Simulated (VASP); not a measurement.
Write the native input for VASP 6.6.1 that does the following.

```yaml
Task: single point
Functional: PBEsol
Dispersion: D3(BJ)
Potentials_or_basis: VASP PAW PBE potentials, release 64 (Se)
Cutoff: 520 eV
k_mesh: 12 × 12 × 8
Occupations: gaussian, width 0.03 eV
Spin: no spin polarisation
Dipole_correction: no
Further_INCAR_settings: ALGO = Normal; EDIFF = 1e-06; NBANDS = 16
```

The structure of Se lies in POSCAR:

```
Se
1.0
    3.9187886789      0.0000000000      0.0000000000
   -1.9593943394      3.3937705480      0.0000000000
    0.0000000000      0.0000000000      4.7832734615
Se
3
Direct
    0.2610773134      0.0000000000      0.3333333333
    0.0000000000      0.2610773134      0.6666666667
    0.7389226866      0.7389226866      0.0000000000
```

These files were run (other wordings do the same):

INCAR

```
SYSTEM = Se
PREC = Accurate
ENCUT = 520
EDIFF = 1E-6
ISMEAR = 0
SIGMA = 0.03
LREAL = .False.
LASPH = .True.
NELM = 60
ALGO = Normal
ISIF = 2
LWAVE = .False.
LCHARG = .True.
GGA = PS
IVDW = 12
LELF = .True.
LVHAR = .True.
NBANDS = 16
```

KPOINTS

```
Automatic mesh
0
Gamma
  12 12 8
  0 0 0
```

Potentials or basis: VASP PAW PBE potentials, release 64 (Se).

Command:

```sh
$ cat potpaw_PBE.64/Se/POTCAR > POTCAR
$ mpirun -np 1 vasp_std > vasp.out
```

It gave:

* Pressure: 7.2 GPa
* Largest force: 0.501 eV/Å
* Band gap on the k mesh: 0.13 eV (least direct gap 0.84 eV)
* Dispersion energy per atom: -0.355 eV

Caveat: the stress differs along the axes, from 5 to 11 GPa; the PAW data sets were made with another functional, which shifts forces and pressure a little.

It took 50 s on 1 thread of AMD EPYC 9R45 96-Core Processor (Zen 5), with other jobs on the host, peak memory 0.22 GiB.
